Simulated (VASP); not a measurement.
# Ge in VASP: notebook, part 2 of 2

VASP 6.6.1.

### Step 3. Single point, PBE (strained and its atoms moved)

The input, INCAR:

```
PREC = Accurate ; ENCUT = 520
EDIFF = 1E-6 ; ISMEAR = 0
SIGMA = 0.1 ; LREAL = False
LASPH = True ; NELM = 100
ALGO = Normal ; ISIF = 2
LWAVE = False ; LCHARG = False
GGA = PE ; NBANDS = 21
```

The input, KPOINTS:

```
Automatic mesh
0
Gamma
  14 14 14
```

The input, POSCAR:

```
Ge
1.0
   -2.5274201573      2.5274201573      1.6544810167
    2.4325917353     -2.4325917353      1.3050712721
    2.8363589236      2.7415305016     -1.4797761444
Ge
2
Direct
    0.2458801149      0.7458801149      0.4917602299
    0.5041198851      0.5041198851      0.0082397701
```

Potentials or basis: VASP PAW PBE potentials, release 64 (Ge_d).

Run with:

```
> cat potpaw_PBE.64/Ge_d/POTCAR > POTCAR
> mpirun -np 1 vasp_std > vasp.out
```

OUTCAR:

```text
PREC = Accurate
   ENCUT = 520
   EDIFF = 1E-6
   ISMEAR = 0
   LREAL = False
   LASPH = True
   NELM = 100
   ISIF = 2
   GGA = PE

 ion  position               nearest neighbor table
   1  0.246  0.746  0.492-   2 2.74   2 2.74   2 2.74   2 2.74
   2  0.504  0.504  0.008-   1 2.74   1 2.74   1 2.74   1 2.74

  LATTYP: Found a base centered monoclinic cell.
 ALAT       =     2.9625891732
 B/A-ratio  =     2.6626462237
 C/A-ratio  =     1.2419648084
 COS(beta)  =    -0.3120062472

  Lattice vectors:

 A1 = (  -2.7415305016,  -2.8363589236,  -1.4797761444)
 A2 = (   2.8363589236,   2.7415305016,  -1.4797761444)
 A3 = (   2.4325917353,  -2.4325917353,   1.3050712721)

Analysis of symmetry for initial positions (statically):
=====================================================================
 Subroutine PRICEL returns:
 Original cell was already a primitive cell.

 Routine SETGRP: Setting up the symmetry group for a
 base centered monoclinic supercell.

 Subroutine GETGRP returns: Found  4 space group operations
 (whereof  2 operations were pure point group operations)
 out of a pool of  4 trial point group operations.

The static configuration has the point symmetry C_2 .
 The point group associated with its full space group is C_2h.

Analysis of symmetry for dynamics (positions and initial velocities):
=====================================================================
 Subroutine PRICEL returns:
 Original cell was already a primitive cell.

 Routine SETGRP: Setting up the symmetry group for a
 base centered monoclinic supercell.

 Subroutine GETGRP returns: Found  4 space group operations
 (whereof  2 operations were pure point group operations)
 out of a pool of  4 trial point group operations.

The dynamic configuration has the point symmetry C_2 .
 The point group associated with its full space group is C_2h.

 Subroutine INISYM returns: Found  4 space group operations
 (whereof  2 operations are pure point group operations),
 and found     1 'primitive' translations

----------------------------------------------------------------------------------------

                                     Primitive cell

  volume of cell :      40.8477

  direct lattice vectors                    reciprocal lattice vectors
    -2.527420157  2.527420157  1.654481017     0.000533654  0.178745626  0.332178770
     2.432591735 -2.432591735  1.305071272     0.202602177 -0.023322897  0.345127918
     2.836358924  2.741530502 -1.479776144     0.179279280  0.179279280  0.000000000

  length of vectors
     3.938656210  3.679431495  4.213153080     0.377217469  0.400880131  0.253539189

  position of ions in fractional coordinates (direct lattice)
     0.245880115  0.745880115  0.491760230
     0.504119885  0.504119885  0.008239770

  ion indices of the primitive-cell ions
   primitive index   ion index
                 1           1
                 2           2

----------------------------------------------------------------------------------------

 KPOINTS: Automatic mesh

Automatic generation of k-mesh.
 Grid dimensions read from file:
 generate k-points for:   14   14   14

 Generating k-lattice:

  Cartesian coordinates                     Fractional coordinates (reciprocal lattice)
     0.000038118  0.012767545  0.023727055     0.071428571 -0.000000000  0.000000000
     0.014471584 -0.001665921  0.024651994    -0.000000000  0.071428571  0.000000000
     0.012805663  0.012805663  0.000000000     0.000000000  0.000000000  0.071428571

  Length of vectors
     0.026944105  0.028634295  0.018109942

  Shift w.r.t. Gamma in fractional coordinates (k-lattice)
     0.000000000  0.000000000  0.000000000

 Subroutine IBZKPT returns following result:
 ===========================================

 Found    744 irreducible k-points:

 Following reciprocal coordinates:
            Coordinates               Weight
  0.000000  0.000000  0.000000      1.000000
  0.071429 -0.000000  0.000000      4.000000
  0.142857 -0.000000  0.000000      4.000000
  0.214286 -0.000000  0.000000      4.000000
  0.285714 -0.000000  0.000000      4.000000
  0.357143 -0.000000  0.000000      4.000000
[... 16 lines left out ...]
  0.000000  0.142857  0.000000      4.000000
  0.071429  0.142857  0.000000      4.000000
 [... further k-points ...]
   k-points           NKPTS =    744   k-points in BZ     NKDIM =    744   number of bands    NBANDS=     21
   number of dos      NEDOS =    301   number of ions     NIONS =      2
   total plane-waves  NPLWV =  26880
   dimension x,y,z NGX =    30 NGY =   28 NGZ =   32
   dimension x,y,z NGXF=    60 NGYF=   56 NGZF=   64
   ions per type =               2
   NGX,Y,Z   is equivalent  to a cutoff of  12.66, 12.65, 12.63 a.u.
   NGXF,Y,Z  is equivalent  to a cutoff of  25.33, 25.30, 25.25 a.u.
 SYSTEM =  unknown system
   PREC   = accura    normal or accurate (medium, high low for compatibility)
   ISTART =      0    job   : 0-new  1-cont  2-samecut
   ICHARG =      2    charge: 1-file 2-atom 10-const
   ISPIN  =      1    spin polarized calculation?
   LNONCOLLINEAR =      F non collinear calculations
   LSORBIT =      F    spin-orbit coupling
   LASPH  =      T    aspherical Exc in radial PAW
   ENCUT  =  520.0 eV  38.22 Ry    6.18 a.u.   7.32  6.84  7.83*2*pi/ulx,y,z
   NELM   =    100;   NELMIN=  2; NELMDL= -5     # of ELM steps
   EDIFF  = 0.1E-05   stopping-criterion for ELM
   LREAL  =      F    real-space projection
   EDIFFG = 0.1E-04   stopping-criterion for IOM
   NSW    =      0    number of steps for IOM
   IBRION =     -1    ionic relax: 0-MD 1-quasi-New 2-CG
   NFREE  =      0    steps in history (QN), initial steepest desc. (CG)
   ISIF   =      2    stress and relaxation
   ISYM   =      2    0-nonsym 1-usesym 2-fastsym
   POTIM  = 0.5000    time-step for ionic-motion
   TEBEG  =    0.0;   TEEND  =   0.0 temperature during run
   PSTRESS=    0.0 pullay stress
   NELECT =      28.0000    total number of electrons
   NUPDOWN=      -1.0000    fix difference up-down
   EMIN   =  10.00;   EMAX   =-10.00  energy-range for DOS
   EFERMI =   0.00;   METHOD = LEGACY
   ISMEAR =     0;   SIGMA  =   0.10  broadening in eV -4-tet -1-fermi 0-gaus
   EFERMI_NEDOS =   21; number of points for ismear=-14 and -15
   IALGO  =     38    algorithm
   IMIX   =      4    mixing-type and parameters
     AMIX     =   0.40;   BMIX     =  1.00
     AMIX_MAG =   1.60;   BMIX_MAG =  1.00
  volume/ion in A,a.u.               =      20.42       137.83
  Fermi-wavevector in a.u.,A,eV,Ry     =   1.443461  2.727746 28.348827  2.083580
  Thomas-Fermi vector in A             =   2.561866
   LORBIT       =      0    0 simple, 1 ext, 2 COOP (PROOUT), +10 PAW based schemes
   GGA     = PE    functional components
   LHFCALC =     F    Hartree Fock is set to
   AEXX    =    0.0000 exact exchange contribution
   IVDW    =     0    specifies the selected vdW correction
   LEPSILON=     F    determine dielectric tensor
   LRPA    =     F    only Hartree local field effects (RPA)
 non-spin polarized calculation
 Gauss-broadening in eV      SIGMA  =   0.10
  energy-cutoff  :      520.00
  volume of cell :       40.85
 maximum number of plane-waves:      1116
 NGX is ok and might be reduce to    30

 number of electron      28.0000003 magnetization

 Free energy of the ion-electron system (eV)
  ---------------------------------------------------
  ext. energy  EPLUGINS =         0.00000000
  ---------------------------------------------------
  free energy    TOTEN  =        -8.45912217 eV

  energy without entropy =       -8.45284721  energy(sigma->0) =       -8.45598469

 E-fermi :   5.8281     XC(G=0): -10.8396

 val. band max:        5.8271257498   @ k =  -0.2143  -0.2857   0.1429
 cond. band min:       5.8290841472   @ k =   0.4286   0.2143   0.0714
 fundamental gap:      0.0019583974
 Fermi energy:         5.8280722335

 k-point     1 :       0.0000    0.0000    0.0000
  band No.  band energies     occupation
      1     -18.8980      2.00000
      2     -18.8545      2.00000
      3     -18.8469      2.00000
      4     -18.8236      2.00000
      5     -18.7778      2.00000
      6     -18.7678      2.00000
[... 550 lines left out ...]
      5     -18.7884      2.00000
      6     -18.7770      2.00000
[... 13 lines left out ...]
     20      14.6404      0.00000
     21      16.2579      0.00000

 [... further k-points ...]

------------------------ aborting loop because EDIFF is reached ----------------------------------------

  FORCE on cell =-STRESS in cart. coord.  units (eV):
  Direction    XX          YY          ZZ          XY          YZ          ZX
  --------------------------------------------------------------------------------------
  -------------------------------------------------------------------------------------
  Total       -0.5577656     -0.5577656     -0.8366349     -0.8523904     -0.2720115      0.2720115
  in kB      -21.8773669    -21.8773669    -32.8155219    -33.4335026    -10.6691688     10.6691690
  external PRESSURE =     -25.5234186 kB  Pullay stress =       0.0000000 kB

 VOLUME and BASIS-vectors are now :
 -----------------------------------------------------------------------------
  energy-cutoff  :      520.00
  volume of cell :       40.85
      direct lattice vectors                 reciprocal lattice vectors
    -2.527420157  2.527420157  1.654481017     0.000533654  0.178745626  0.332178770
     2.432591735 -2.432591735  1.305071272     0.202602177 -0.023322897  0.345127918
     2.836358924  2.741530502 -1.479776144     0.179279280  0.179279280  0.000000000

 POSITION                                       TOTAL-FORCE (eV/Angst)
 -----------------------------------------------------------------------------------
      2.58779      0.15520      0.65254        -0.048832     -0.048832      0.000000
     -0.02443      0.07039      1.47978         0.048832      0.048832      0.000000
 -----------------------------------------------------------------------------------
    total drift:                                0.000000      0.000000     -0.000000

  FREE ENERGIE OF THE ION-ELECTRON SYSTEM (eV)
  ---------------------------------------------------
  free  energy   TOTEN  =        -8.4591221657 eV

  energy  without entropy=       -8.4528472150  energy(sigma->0) =       -8.45598469
```

OSZICAR:

```text
N       E                     dE             d eps       ncg     rms          rms(c)
DAV:   1     0.180363989569E+03    0.18036E+03   -0.14292E+04 35329   0.373E+03
DAV:   2     0.167740430628E+02   -0.16359E+03   -0.15872E+03 31398   0.600E+02
DAV:   3    -0.772983993349E+01   -0.24504E+02   -0.24298E+02 35761   0.136E+02
DAV:   4    -0.846442562078E+01   -0.73459E+00   -0.73407E+00 34926   0.271E+01
DAV:   5    -0.847592484892E+01   -0.11499E-01   -0.11499E-01 35472   0.381E+00    0.176E+00
DAV:   6    -0.846379224694E+01    0.12133E-01   -0.17709E-02 42499   0.216E+00    0.997E-01
DAV:   7    -0.845920672997E+01    0.45855E-02   -0.12986E-02 42475   0.169E+00    0.101E-01
DAV:   8    -0.845911285419E+01    0.93876E-04   -0.21579E-03 37477   0.772E-01    0.354E-02
DAV:   9    -0.845912228135E+01   -0.94272E-05   -0.60185E-05 36060   0.957E-02    0.111E-02
DAV:  10    -0.845912216565E+01    0.11570E-06   -0.51418E-06 35272   0.333E-02
   1 F= -.84591222E+01 E0= -.84559847E+01  d E =-.627495E-02
```

stdout:

```text
POSCAR found type information on POSCAR Ge
 POSCAR found :  1 types and       2 ions
 scaLAPACK will be used
 LDA part: xc-table for (Slater+PW92), standard interpolation
 POSCAR, INCAR and KPOINTS ok, starting setup
 FFT: planning ... GRIDC
 FFT: planning ... GRID_SOFT
 FFT: planning ... GRID
 WAVECAR not read
 entering main loop
```

Wall time 7.1 min (1 thread of Intel Xeon Platinum 8259CL at 2.50GHz (Skylake/Cascade Lake), shared host); peak memory 0.56 GiB.

Results:

```
Free energy            : -8.4591 eV
Pressure               : -2.6 GPa
Largest force          : 0.069 eV/Å
Band gap on the k mesh : zero (bands 14 and 15 overlap by 5.15 eV)
```

Forces in eV/Å, atoms in the order of the input:
```
Ge  -0.049 -0.049  0.000
Ge   0.049  0.049  0.000
```

Stress tensor (GPa, compression positive):
```
-2.19 -3.34  1.07
-3.34 -2.19 -1.07
 1.07 -1.07 -3.28
```

Caveat: the cell differs from its parent crystal (strained and its atoms moved).
